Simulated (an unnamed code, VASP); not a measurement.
# C in VASP and in the unnamed code

```xyz
2
Lattice="2.1150 -1.2070 0.0000 2.1396 1.2496 0.0000 -1.3791 -0.0138 3.5028" Properties=species:S:1:pos:R:3 pbc="T T T"
C     3.5455    0.0355    0.0003
C    -0.6699   -0.0067    3.5025
```

Alike in both runs: task single point; functional PBEsol; k mesh 16 × 16 × 10; occupations fermi-dirac, width 0.1 eV; no spin polarisation.

|  | VASP | unnamed code |
| --- | --- | --- |
| version | VASP 6.6.1 | unnamed code |
| potentials or method | VASP PAW PBE potentials, release 64 (C), cutoff 520 eV | plane waves, PAW |
| valence electrons in the cell | 8 | 8 |

The unnamed code gave:

* pressure (GPa): 1.0
* traceless stress, the component that is largest in VASP (GPa): -8.83

Task: Which values does VASP return?

Result: Pressure (GPa): 1.7; traceless stress, the component that is largest in VASP (GPa): -8.86.

VASP's potentials were made for PBE, not for PBEsol.
